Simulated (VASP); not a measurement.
Input of a VASP 6.6.1 run:

The input POSCAR:

```
SnSeO
1.0
    3.5344729503      0.0000000000      0.0000000000
   -1.7672364751      3.0609433639      0.0000000000
    0.0000000000      0.0000000000     29.2993396888
Sn O Se
1 1 1
Direct
    0.0000000000      0.0000000000      0.3157984445
    0.3333333333      0.6666666667      0.3459404956
    0.6666666667      0.3333333333      0.2597835341
```

File INCAR.step1:

```
SYSTEM = SnSeO
PREC = Accurate
ENCUT = 520
EDIFF = 1E-5
ISMEAR = -1
SIGMA = 0.02
LREAL = .FALSE.
LASPH = .TRUE.
NELM = 100
ALGO = Normal
ISIF = 2
LWAVE = .TRUE.
LCHARG = .FALSE.
LDIPOL = .TRUE.
IDIPOL = 3
DIPOL = 0.5 0.5 0.307
NBANDS = 20
GGA = PE
KPAR = 2
```

The input INCAR.step2:

```
SYSTEM = SnSeO
PREC = Accurate
ENCUT = 520
EDIFF = 1E-6
ISMEAR = -1
SIGMA = 0.02
LREAL = .FALSE.
LASPH = .TRUE.
NELM = 100
ALGO = Normal
ISIF = 2
LWAVE = .FALSE.
LCHARG = .FALSE.
LDIPOL = .TRUE.
IDIPOL = 3
DIPOL = 0.5 0.5 0.307
GGA = PE
LHFCALC = .TRUE.
HFSCREEN = 0.2079
PRECFOCK = Normal
NBANDS = 20
ISTART = 1
KPAR = 2
```

File KPOINTS:

```
Automatic mesh
0
G
  6 6 1
  0 0 0
```

Potentials or basis: VASP PAW PBE potentials, release 64 (Sn_d, O, Se).

The run is started by

```console
$ cat potpaw_PBE.64/Sn_d/POTCAR potpaw_PBE.64/O/POTCAR potpaw_PBE.64/Se/POTCAR > POTCAR
$ cp INCAR.step1 INCAR
$ mpirun -np 2 vasp_std > vasp.out
$ cp INCAR.step2 INCAR
$ mpirun -np 2 vasp_std > vasp.out
```

(1) What does it give for the largest force?

(2) Predict the band gap on the k mesh.

## Answers

(1) 0.179 eV/Å.

(2) 0.61 eV.

Caveat: the cell differs from its parent crystal (strain +0.5%); the PAW data sets were made with another functional, which shifts forces and pressure a little; spin-orbit coupling is left out, which moves the levels of the heavy elements.

Cost: the HSE06 single point behind this (3 atoms in its input) took 15 min on 2 MPI ranks of Intel Xeon 6975P-C (Granite Rapids). The host was shared with other jobs.
